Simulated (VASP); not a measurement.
BaZnSbF, 8 atoms in the cell. Symmetry: P4/nmm, No. 129, tetragonal system. Conventional cell: a = 4.444 Å, b = 4.444 Å, c = 9.792 Å, α = 90.00°, β = 90.00°, γ = 90.00°. Ba (site symmetry 4mm) has 4 F at 2.66 Å and 4 Sb at 3.63 Å within 3.7 Å. Within 3.5 Å of F (site symmetry -4m2) lie 4 Ba at 2.66 Å and 4 F at 3.14 Å. Zn (site symmetry -4m2) has 4 Sb at 2.75 Å and 4 Zn at 3.14 Å within 3.6 Å. Sb (site symmetry 4mm) has 4 Zn at 2.75 Å and 4 Ba at 3.63 Å within 3.7 Å. 

* Program: VASP 6.6.1
* Task: single point
* Functional: PBE
* Potentials or basis: VASP PAW PBE potentials, release 64 (Ba_sv, F, Zn, Sb_d_GW)
* Cutoff: 700 eV
* k mesh: 6 × 6 × 3
* Occupations: methfessel-paxton, width 0.012 eV
* Spin: no spin polarisation
* Dipole correction: no
* Further INCAR settings: ALGO = Normal; EDIFF = 1e-06; NBANDS = 54

Potentials or basis: VASP PAW PBE potentials, release 64 (Ba_sv, F, Zn, Sb_d_GW).

The run is started by

```sh
$ cat potpaw_PBE.64/Ba_sv/POTCAR potpaw_PBE.64/F/POTCAR potpaw_PBE.64/Zn/POTCAR potpaw_PBE.64/Sb_d_GW/POTCAR > POTCAR
$ mpirun -np 1 vasp_std > vasp.out
```

Hardware: 1 thread of Intel(R) Xeon(R) Platinum 8259CL CPU @ 2.50GHz (Skylake/Cascade Lake), on a shared host.

How long does it take, and how much memory?

It took 11 min on 1 thread of Intel(R) Xeon(R) Platinum 8259CL CPU @ 2.50GHz (Skylake/Cascade Lake), on a shared host, peak memory 0.59 GiB. Counts: scf iterations 15, k points 20.
